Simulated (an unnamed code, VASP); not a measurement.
One calculation of ZrNb2N3, two programs

```
Zr Nb N
1.0
     3.94499    0.00000    0.00000
    -1.97250    3.41646    0.00000
     0.00000    0.00000    5.83212
Zr Nb N
1 2 3
Direct
  0.00000 0.00000 0.78866
  0.33333 0.66667 0.24408
  0.33333 0.66667 0.64195
  0.52225 0.47775 0.02317
  0.52225 0.04450 0.02317
  0.95550 0.47775 0.02317
```

Alike in both runs: task relaxation of cell and atoms; functional PBE; k mesh 4 × 4 × 2; occupations gaussian, width 0.15 eV; no spin polarisation.

|  | VASP | unnamed code |
| --- | --- | --- |
| version | VASP 6.6.1 | unnamed code |
| potentials or method | VASP PAW PBE potentials, release 64 (Zr_sv, Nb_sv, N), cutoff 600 eV | scalar-relativistic, plane waves, PAW |
| valence electrons in the cell | 53 | 53 |

|  | VASP | unnamed code | unnamed code less VASP |
| --- | --- | --- | --- |
| gap on the k mesh at the Fermi level, each at its own relaxed structure (eV) | none | none | - |
| relaxed volume (Å³/atom) | 19.80 | 20.19 | +0.391 |
| relaxed cell length with the largest relative difference (Å) | 5.764 | 5.818 | +0.0545 |

A gap of «none» marks a metal or a gap that the smearing closes.

The k mesh is coarse, so the values compare programs but aren't converged. Noted on VASP's run: the volume moved by over 15 %.

Run times:

- unnamed code: 23 s of wall time on 1 thread of an Intel Xeon 6975P-C (Granite Rapids), started by `dft run input.yaml --threads 1 --pin off --max-ram 2560MiB --backend cpu --events-out ev --progress --plain --runs-dir out`.

Each time is that of a single run on a host shared with other jobs, which can slow it. The unnamed code's time covers its whole relaxation, of 16 steps. The unnamed code was a development build.
